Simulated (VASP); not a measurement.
# Ir (C2/m) in VASP: further runs

Ir is run at these levels: LDA; tasks: single point.

Program: VASP 6.6.1. These are calculated values, not measurements. Logs are shortened: lines on timing, memory, paths and dates and some standing lists are left out, and cuts for length are marked.

## Step 1: The cell of the first run

It takes space group C2/m (No. 12, monoclinic). Conventional cell: a = 3.811 Å, b = 3.811 Å, c = 3.811 Å, α = 90.00°, β = 90.00°, γ = 90.00°. Within 3.3 Å of Ir (site symmetry m) lie 12 Ir at 2.50 to 2.89 Å.

## Step 2: Single point, LDA (atoms displaced along several vibrational modes)

Input file INCAR:

```
SYSTEM = Ir
ALGO = Fast
EDIFF = 1E-6
ENCUT = 520
ISIF = 2
ISMEAR = 0
LASPH = .True.
LCHARG = .True.
LELF = .True.
LREAL = .False.
LVHAR = .True.
LWAVE = .False.
NBANDS = 16
NELM = 100
PREC = Accurate
SIGMA = 0.15
```

Input file KPOINTS:

```
k-points
0
Gamma
  16 16 12
  0 0 0
```

Input file POSCAR:

```
Ir
1.0
    0.0000000000     -1.9054060557     -1.9054060557
    0.0000000000      1.9054060557     -1.9054060557
    3.8108121114      0.0000000000      0.0000000000
Ir
2
Direct
    0.5251914808      0.4748085192      0.4887687982
   -0.0251914808      0.0251914808      0.0112312018
```

Potentials or basis: VASP PAW LDA potentials, release 64 (Ir).

On the command line:

```
> cat potpaw_LDA.64/Ir/POTCAR > POTCAR
> mpirun -np 1 vasp_std > vasp.out
```

OUTCAR:

```text
SYSTEM = Ir
   EDIFF = 1E-6
   ENCUT = 520
   ISIF = 2
   ISMEAR = 0
   LASPH = .True.
   LREAL = .False.
   NELM = 100
   PREC = Accurate

 ion  position               nearest neighbor table
   1  0.525  0.475  0.489-   2 2.50   2 2.63   2 2.64   2 2.64   2 2.76   2 2.76   2 2.78   2 2.89

   2  0.975  0.025  0.011-   1 2.50   1 2.63   1 2.64   1 2.64   1 2.76   1 2.76   1 2.78   1 2.89

  LATTYP: Found a simple tetragonal cell.
 ALAT       =     2.6946510858
 C/A-ratio  =     1.4142135624

  Lattice vectors:

 A1 = (   0.0000000000,  -1.9054060557,  -1.9054060557)
 A2 = (   0.0000000000,   1.9054060557,  -1.9054060557)
 A3 = (   3.8108121114,   0.0000000000,   0.0000000000)

Analysis of symmetry for initial positions (statically):
=====================================================================
 Subroutine PRICEL returns:
 Original cell was already a primitive cell.

 Routine SETGRP: Setting up the symmetry group for a
 simple tetragonal supercell.

 Subroutine GETGRP returns: Found  4 space group operations
 (whereof  2 operations were pure point group operations)
 out of a pool of 16 trial point group operations.

The static configuration has the point symmetry C_1h.
 The point group associated with its full space group is C_2h.

Analysis of symmetry for dynamics (positions and initial velocities):
=====================================================================
 Subroutine PRICEL returns:
 Original cell was already a primitive cell.

 Routine SETGRP: Setting up the symmetry group for a
 simple tetragonal supercell.

 Subroutine GETGRP returns: Found  4 space group operations
 (whereof  2 operations were pure point group operations)
 out of a pool of 16 trial point group operations.

The dynamic configuration has the point symmetry C_1h.
 The point group associated with its full space group is C_2h.

 Subroutine INISYM returns: Found  4 space group operations
 (whereof  2 operations are pure point group operations),
 and found     1 'primitive' translations

----------------------------------------------------------------------------------------

                                     Primitive cell

  volume of cell :      27.6709

  direct lattice vectors                    reciprocal lattice vectors
     0.000000000 -1.905406056 -1.905406056     0.000000000 -0.262411258 -0.262411258
     0.000000000  1.905406056 -1.905406056     0.000000000  0.262411258 -0.262411258
     3.810812111  0.000000000  0.000000000     0.262411258  0.000000000  0.000000000

  length of vectors
     2.694651086  2.694651086  3.810812111     0.371105560  0.371105560  0.262411258

[... 84 lines left out ...]
   IBRION =     -1    ionic relax: 0-MD 1-quasi-New 2-CG
   NFREE  =      0    steps in history (QN), initial steepest desc. (CG)
   ISIF   =      2    stress and relaxation
   ISYM   =      2    0-nonsym 1-usesym 2-fastsym
   POTIM  = 0.5000    time-step for ionic-motion
   TEBEG  =    0.0;   TEEND  =   0.0 temperature during run
   PSTRESS=    0.0 pullay stress
   NELECT =      18.0000    total number of electrons
   NUPDOWN=      -1.0000    fix difference up-down
   EMIN   =  10.00;   EMAX   =-10.00  energy-range for DOS
   EFERMI =   0.00;   METHOD = LEGACY
   ISMEAR =     0;   SIGMA  =   0.15  broadening in eV -4-tet -1-fermi 0-gaus
   EFERMI_NEDOS =   21; number of points for ismear=-14 and -15
   IALGO  =     68    algorithm
   IMIX   =      4    mixing-type and parameters
     AMIX     =   0.40;   BMIX     =  1.00
     AMIX_MAG =   1.60;   BMIX_MAG =  1.00
  volume/ion in A,a.u.               =      13.84        93.37
  Fermi-wavevector in a.u.,A,eV,Ry     =   1.418485  2.680548 27.376284  2.012100
  Thomas-Fermi vector in A             =   2.539606
   LORBIT       =      0    0 simple, 1 ext, 2 COOP (PROOUT), +10 PAW based schemes
   GGA     = CA    functional components
   LHFCALC =     F    Hartree Fock is set to
   AEXX    =    0.0000 exact exchange contribution
   IVDW    =     0    specifies the selected vdW correction
   LEPSILON=     F    determine dielectric tensor
   LRPA    =     F    only Hartree local field effects (RPA)
 non-spin polarized calculation
 RMM-DIIS sequential band-by-band and
 Gauss-broadening in eV      SIGMA  =   0.15
  energy-cutoff  :      520.00
  volume of cell :       27.67
 maximum number of plane-waves:       776
   NGX = 11   NGY = 11   NGZ = 15

 number of electron      18.0000002 magnetization

 Free energy of the ion-electron system (eV)
  ---------------------------------------------------
  ext. energy  EPLUGINS =         0.00000000
  ---------------------------------------------------
  free energy    TOTEN  =       -20.44290434 eV

  energy without entropy =      -20.42161459  energy(sigma->0) =      -20.43225946

 E-fermi :  10.7450     XC(G=0): -14.2563

 val. band max:       10.7438194106   @ k =  -0.0625   0.0625   0.5000
 cond. band min:      10.7455389389   @ k =   0.0625  -0.3750   0.3333
 fundamental gap:      0.0017195282
 Fermi energy:        10.7450240746

 k-point     1 :       0.0000    0.0000    0.0000
  band No.  band energies     occupation
      1      -0.6284      2.00000
      2       2.5088      2.00000
      3       3.1098      2.00000
      4       6.4967      2.00000
      5       6.5393      2.00000
      6       6.8333      2.00000
[... 433 lines left out ...]
      3       5.1296      2.00000
      4       5.4571      2.00000
      5       5.5549      2.00000
      6       6.1946      2.00000
[... 8 lines left out ...]
     15      24.7038      0.00000
     16      26.4554      0.00000

 [... further k-points ...]

------------------------ aborting loop because EDIFF is reached ----------------------------------------

  FORCE on cell =-STRESS in cart. coord.  units (eV):
  Direction    XX          YY          ZZ          XY          YZ          ZX
  --------------------------------------------------------------------------------------
  -------------------------------------------------------------------------------------
  Total        1.9715721      1.8819072      0.3886416      1.0673083      0.0000000      0.0000000
  in kB      114.1564938    108.9647877     22.5028375     61.7984881      0.0000000      0.0000000
  external PRESSURE =      81.8747063 kB  Pullay stress =       0.0000000 kB

 VOLUME and BASIS-vectors are now :
 -----------------------------------------------------------------------------
  energy-cutoff  :      520.00
  volume of cell :       27.67
      direct lattice vectors                 reciprocal lattice vectors
     0.000000000 -1.905406056 -1.905406056     0.000000000 -0.262411258 -0.262411258
     0.000000000  1.905406056 -1.905406056     0.000000000  0.262411258 -0.262411258
     3.810812111  0.000000000  0.000000000     0.262411258  0.000000000  0.000000000

 POSITION                                       TOTAL-FORCE (eV/Angst)
 -----------------------------------------------------------------------------------
      1.86261     -0.09600     -1.90541         1.352571      1.702380      0.000000
      0.04280     -1.80941     -1.90541        -1.352571     -1.702380      0.000000
 -----------------------------------------------------------------------------------
    total drift:                               -0.000000      0.000000     -0.000000

  FREE ENERGIE OF THE ION-ELECTRON SYSTEM (eV)
  ---------------------------------------------------
  free  energy   TOTEN  =       -20.4429043391 eV

  energy  without entropy=      -20.4216145888  energy(sigma->0) =      -20.43225946
```

stdout:

```text
POSCAR found type information on POSCAR Ir
 POSCAR found :  1 types and       2 ions
 scaLAPACK will be used
 LDA part: xc-table for (Slater(with rela. corr.)+CA(PZ))
 , standard interpolation
 POSCAR, INCAR and KPOINTS ok, starting setup
 FFT: planning ... GRIDC
 FFT: planning ... GRID_SOFT
 FFT: planning ... GRID
 WAVECAR not read
 entering main loop
```

It took 4.4 min on 1 thread of Intel Xeon Platinum 8488C (Sapphire Rapids), shared host; peak memory 0.39 GiB.

What came out:

```
Free energy            : -20.4429 eV
Pressure               : 8.2 GPa
Largest force          : 2.174 eV/Å
Band gap on the k mesh : zero (bands 9 and 10 overlap by 3.01 eV)
```

Forces in eV/Å, atoms in the order of the input:
```
Ir   1.353  1.702  0.000
Ir  -1.353 -1.702  0.000
```

Stress tensor (GPa, compression positive):
```
11.42  6.18  0.00
 6.18 10.90  0.00
 0.00  0.00  2.25
```

Levels at points of the mesh, in eV from the Fermi level:
| k point | band 6 | band 7 | band 8 | band 9 | band 10 | band 11 | band 12 | band 13 |
| --- | --- | --- | --- | --- | --- | --- | --- | --- |
| (0.00, 0.00, 0.00) | -3.91 | -1.48 | -1.16 | 0.79 | 1.17 | 1.54 | 1.83 | 10.67 |
| (0.50, 0.00, 0.00) | -4.44 | -2.60 | -2.54 | -1.73 | -0.65 | 2.49 | 3.39 | 10.82 |
| (0.50, 0.50, 0.00) | 0.83 | 1.22 | 1.40 | 1.46 | 1.56 | 1.73 | 2.61 | 10.28 |
| (0.00, 0.00, 0.50) | -3.21 | -2.07 | -1.96 | -1.66 | -1.54 | -0.34 | 0.13 | 16.43 |
| (0.50, 0.00, 0.50) | -4.01 | -0.92 | -0.80 | 0.69 | 0.74 | 0.91 | 1.16 | 7.24 |
| (0.50, 0.50, 0.50) | -4.77 | -1.71 | -1.65 | 1.47 | 1.51 | 7.52 | 7.96 | 8.76 |

Caveat: the cell differs from its parent crystal (atoms displaced along several vibrational modes); the stress differs along the axes, from 2 to 11 GPa; spin-orbit coupling is left out, which moves the levels of the heavy elements; forces of over 1 eV/Å act on the atoms, so gaps and moduli don't describe the material at rest.

## Step 3: Single point, LDA (atoms displaced along several vibrational modes)

Input file INCAR:

```
PREC     = Accurate       # precision mode
ENCUT    = 560            # plane-wave cutoff, eV
EDIFF    = 1E-6           # SCF threshold, eV
ISMEAR   = 0              # smearing method
SIGMA    = 0.15           # smearing width, eV
LREAL    = False          # projectors in reciprocal space
LASPH    = True           # aspherical terms in the spheres
NELM     = 120            # most SCF steps
ALGO     = Normal         # electronic algorithm
ISIF     = 2              # what is computed and relaxed
LWAVE    = False          # write WAVECAR
LCHARG   = False          # write CHGCAR
GGA      = CA             # functional
NBANDS   = 24             # bands
GGA_COMPAT= False
```

Input file KPOINTS:

```
Automatic mesh
0
Gamma
  16 16 12
```

Input file POSCAR:

```
Ir
1.0
    0.0000000000     -1.9054060557     -1.9054060557
    0.0000000000      1.9054060557     -1.9054060557
    3.8108121114      0.0000000000      0.0000000000
Ir
2
Direct
    0.5201531846      0.4798468154      0.4943843991
   -0.0201531846      0.0201531846      0.0056156009
```

Potentials or basis: VASP PAW LDA potentials, release 64 (Ir_sv_GW).

On the command line:

```
> cat potpaw_LDA.64/Ir_sv_GW/POTCAR > POTCAR
> mpirun -np 1 vasp_std > vasp.out
```

OUTCAR:

```text
PREC = Accurate
   ENCUT = 560
   EDIFF = 1E-6
   ISMEAR = 0
   LREAL = False
   LASPH = True
   NELM = 120
   ISIF = 2
   GGA = CA

 ion  position               nearest neighbor table
   1  0.520  0.480  0.494-   2 2.56   2 2.62   2 2.67   2 2.67   2 2.73   2 2.73   2 2.78   2 2.83

   2  0.980  0.020  0.006-   1 2.56   1 2.62   1 2.67   1 2.67   1 2.73   1 2.73   1 2.78   1 2.83

  LATTYP: Found a simple tetragonal cell.
 ALAT       =     2.6946510858
 C/A-ratio  =     1.4142135624

  Lattice vectors:

 A1 = (   0.0000000000,  -1.9054060557,  -1.9054060557)
 A2 = (   0.0000000000,   1.9054060557,  -1.9054060557)
 A3 = (   3.8108121114,   0.0000000000,   0.0000000000)

Analysis of symmetry for initial positions (statically):
=====================================================================
 Subroutine PRICEL returns:
 Original cell was already a primitive cell.

 Routine SETGRP: Setting up the symmetry group for a
 simple tetragonal supercell.

 Subroutine GETGRP returns: Found  4 space group operations
 (whereof  2 operations were pure point group operations)
 out of a pool of 16 trial point group operations.

The static configuration has the point symmetry C_1h.
 The point group associated with its full space group is C_2h.

Analysis of symmetry for dynamics (positions and initial velocities):
=====================================================================
 Subroutine PRICEL returns:
 Original cell was already a primitive cell.

 Routine SETGRP: Setting up the symmetry group for a
 simple tetragonal supercell.

 Subroutine GETGRP returns: Found  4 space group operations
 (whereof  2 operations were pure point group operations)
 out of a pool of 16 trial point group operations.

The dynamic configuration has the point symmetry C_1h.
 The point group associated with its full space group is C_2h.

 Subroutine INISYM returns: Found  4 space group operations
 (whereof  2 operations are pure point group operations),
 and found     1 'primitive' translations

[... 110 lines left out ...]
   EFERMI_NEDOS =   21; number of points for ismear=-14 and -15
   IALGO  =     38    algorithm
   IMIX   =      4    mixing-type and parameters
     AMIX     =   0.40;   BMIX     =  1.00
     AMIX_MAG =   1.60;   BMIX_MAG =  1.00
  volume/ion in A,a.u.               =      13.84        93.37
  Fermi-wavevector in a.u.,A,eV,Ry     =   1.753451  3.313542 41.832335  3.074590
  Thomas-Fermi vector in A             =   2.823584
   LORBIT       =      0    0 simple, 1 ext, 2 COOP (PROOUT), +10 PAW based schemes
   GGA     = CA    functional components
   LHFCALC =     F    Hartree Fock is set to
   AEXX    =    0.0000 exact exchange contribution
   IVDW    =     0    specifies the selected vdW correction
   LEPSILON=     F    determine dielectric tensor
   LRPA    =     F    only Hartree local field effects (RPA)
 non-spin polarized calculation
 Gauss-broadening in eV      SIGMA  =   0.15
  energy-cutoff  :      560.00
  volume of cell :       27.67
 maximum number of plane-waves:       888
 NGX is ok and might be reduce to    24

 number of electron      34.0000000 magnetization

 Free energy of the ion-electron system (eV)
  ---------------------------------------------------
  ext. energy  EPLUGINS =         0.00000000
  ---------------------------------------------------
  free energy    TOTEN  =       -21.70464687 eV

  energy without entropy =      -21.68207155  energy(sigma->0) =      -21.69335921

 E-fermi :  13.1031     XC(G=0): -14.9206

 val. band max:       13.1010242913   @ k =   0.3125   0.1875   0.0000
 cond. band min:      13.1032073900   @ k =   0.5000   0.3750   0.1667
 fundamental gap:      0.0021830987
 Fermi energy:        13.1031231429

 k-point     1 :       0.0000    0.0000    0.0000
  band No.  band energies     occupation
      1     -79.5150      2.00000
      2     -79.4090      2.00000
      3     -37.0054      2.00000
      4     -36.4821      2.00000
      5     -36.4587      2.00000
      6     -36.1509      2.00000
[... 637 lines left out ...]
     23      27.1129      0.00000
     24      28.5405      0.00000

 [... further k-points ...]

------------------------ aborting loop because EDIFF is reached ----------------------------------------

  FORCE on cell =-STRESS in cart. coord.  units (eV):
  Direction    XX          YY          ZZ          XY          YZ          ZX
  --------------------------------------------------------------------------------------
  -------------------------------------------------------------------------------------
  Total        0.7686799      0.7715108     -0.1904319      0.4215589      0.0000000      0.0000000
  in kB       44.5075279     44.6714453    -11.0262453     24.4087906      0.0000000      0.0000000
  external PRESSURE =      26.0509093 kB  Pullay stress =       0.0000000 kB

 VOLUME and BASIS-vectors are now :
 -----------------------------------------------------------------------------
  energy-cutoff  :      560.00
  volume of cell :       27.67
      direct lattice vectors                 reciprocal lattice vectors
     0.000000000 -1.905406056 -1.905406056     0.000000000 -0.262411258 -0.262411258
     0.000000000  1.905406056 -1.905406056     0.000000000  0.262411258 -0.262411258
     3.810812111  0.000000000  0.000000000     0.262411258  0.000000000  0.000000000

 POSITION                                       TOTAL-FORCE (eV/Angst)
 -----------------------------------------------------------------------------------
      1.88401     -0.07680     -1.90541         0.619037      1.285356      0.000000
      0.02140     -1.82861     -1.90541        -0.619037     -1.285356      0.000000
 -----------------------------------------------------------------------------------
    total drift:                               -0.000000      0.000000     -0.000000

  FREE ENERGIE OF THE ION-ELECTRON SYSTEM (eV)
  ---------------------------------------------------
  free  energy   TOTEN  =       -21.7046468711 eV

  energy  without entropy=      -21.6820715537  energy(sigma->0) =      -21.69335921
```

stdout:

```text
POSCAR found type information on POSCAR Ir
 POSCAR found :  1 types and       2 ions
 scaLAPACK will be used
 LDA part: xc-table for (Slater(with rela. corr.)+CA(PZ))
 , standard interpolation
 POSCAR, INCAR and KPOINTS ok, starting setup
 FFT: planning ... GRIDC
 FFT: planning ... GRID_SOFT
 FFT: planning ... GRID
 WAVECAR not read
 entering main loop
```

It took 5 min on 1 thread of Intel Xeon Platinum 8488C (Sapphire Rapids), shared host; peak memory 0.58 GiB.

What came out:

```
Free energy            : -21.7046 eV
Pressure               : 2.6 GPa
Largest force          : 1.427 eV/Å
Band gap on the k mesh : zero (bands 17 and 18 overlap by 3.24 eV)
```

Forces on the atoms (eV/Å):
```
Ir   0.619  1.285  0.000
Ir  -0.619 -1.285  0.000
```

Caveat: the cell differs from its parent crystal (atoms displaced along several vibrational modes); the stress differs along the axes, from -1 to 4 GPa; spin-orbit coupling is left out, which moves the levels of the heavy elements; forces of over 1 eV/Å act on the atoms, so gaps and moduli don't describe the material at rest.
